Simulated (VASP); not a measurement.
Write the native input for VASP 6.6.1 that does the following.

```yaml
Task: single point
Functional: PBE
Dispersion: D3(BJ)
Potentials_or_basis: VASP PAW PBE potentials, release 64 (Zr_sv, S)
Cutoff: 400 eV
k_mesh: 9 × 9 × 1
Occupations: gaussian, width 0.02 eV
Spin: no spin polarisation
Dipole_correction: yes
Further_INCAR_settings: ALGO = Normal; EDIFF = 1e-06; NBANDS = 19; NELMDL = -8
```

The structure of ZrS2 lies in POSCAR:

```
ZrS2
1.0
    3.5759959069      0.0000000000      0.0000000000
   -1.7879979534      3.0969032992      0.0000000000
    0.0000000000      0.0000000000     32.0000000000
Zr S
1 2
Direct
    0.0000000000      0.0000000000      0.5000000000
    0.3333333333      0.6666666667      0.5466195336
    0.6666666667      0.3333333333      0.4533804664
```

This cell differs from its parent crystal: biaxial strain -0.020, then relaxed in part.

The input as run:

INCAR

```
SYSTEM = ZrS2
ALGO = Normal
DIPOL = 0.5 0.5 0.500
EDIFF = 1E-6
ENCUT = 400
GGA = PE
GGA_COMPAT = .FALSE.
IDIPOL = 3
ISIF = 2
ISMEAR = 0
IVDW = 12
LASPH = .TRUE.
LCHARG = .FALSE.
LDIPOL = .TRUE.
LREAL = .FALSE.
LWAVE = .FALSE.
NBANDS = 19
NELM = 120
NELMDL = -8
PREC = Accurate
SIGMA = 0.02
```

KPOINTS

```
k-points
0
G
  9 9 1
  0 0 0
```

Potentials or basis: VASP PAW PBE potentials, release 64 (Zr_sv, S).

Run with:

```console
$ cat potpaw_PBE.64/Zr_sv/POTCAR potpaw_PBE.64/S/POTCAR > POTCAR
$ mpirun -np 1 vasp_std > vasp.out
```

Results of the run:

```json
{
  "Largest force": "0.011 eV/Å",
  "Band gap on the k mesh": "0.88 eV (least direct gap 1.65 eV)",
  "Dispersion energy per atom": "-0.255 eV"
}
```

Caveat: the cell differs from its parent crystal (biaxial strain -0.020, then relaxed in part).

Wall time 63 s on 1 thread of AMD EPYC 9R45 96-Core Processor (Zen 5), on a shared host, peak memory 0.32 GiB.
